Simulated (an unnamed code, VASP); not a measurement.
## Mg2TiCrC6N6: VASP beside the unnamed code

```
Mg Ti Cr C N
1.0
     0.00000    5.13800    5.13800
     5.13800    0.00000    5.13800
     5.13800    5.13800    0.00000
Mg Ti Cr C N
2 1 1 6 6
Cartesian
  2.5690 2.5690 2.5690
  7.7070 7.7070 7.7070
  0.0000 0.0000 0.0000
  5.1380 5.1380 5.1380
  1.9380 5.1380 5.1380
  5.1380 1.9380 5.1380
  5.1380 5.1380 1.9380
  8.3380 5.1380 5.1380
  5.1380 8.3380 5.1380
  5.1380 5.1380 8.3380
  3.1080 5.1380 5.1380
  5.1380 3.1080 5.1380
  5.1380 5.1380 3.1080
  7.1680 5.1380 5.1380
  5.1380 7.1680 5.1380
  5.1380 5.1380 7.1680
```

Alike in both runs: task single point; functional PBE; k mesh 4 × 4 × 4; occupations gaussian, width 0.1 eV; collinear spin.

|  | VASP | unnamed code |
| --- | --- | --- |
| version | VASP 6.6.1 | unnamed code |
| potentials or method | VASP PAW PBE potentials, release 64 (Mg, Ti_sv, Cr_pv, C, N) | scalar-relativistic, plane waves, PAW |
| plane-wave cutoff (eV) | 520 | 420 |
| valence electrons in the cell | 82 | 100 |

The unnamed code gave:

- gap on the k mesh at the Fermi level (eV): none
- pressure (GPa): 8.7
- rms of the force components (eV/Å): 1.128
- net moment per atom (μB): 0.13
- size of the moment on the site where the two differ most (μB): 1.80

**Question.** Which values does VASP return?

**Answer.** gap on the k mesh at the Fermi level (eV): none; pressure (GPa): 8.3; rms of the force components (eV/Å): 1.246; net moment per atom (μB): 0.10; size of the moment on the site where the two differ most (μB): 0.00.

Site moments also hang on the region over which each program counts them. Atom by atom the forces differ by 0.347 eV/Å (rms over components). A gap of «none» marks a metal or a gap that the smearing closes. VASP's potentials hold 82 valence electrons a cell and the unnamed code's 100, so a difference there can come from the potentials and not from the codes. The unnamed code's warnings: seeded moment not kept.

Noted on VASP's run: the standard files for N, O and F lose accuracy on very short bonds.

How long it took:

- unnamed code: 24 s of wall time on 1 thread of an Intel Xeon Platinum 8559C (Emerald Rapids), started by `dft run input.yaml --threads 1 --pin off --max-ram 2560MiB --backend cpu --events-out ev --progress --plain --runs-dir out`.

Each run was timed once on a host shared with other jobs, which can slow it. A time includes anything else that the run computed. The unnamed code was a development build.
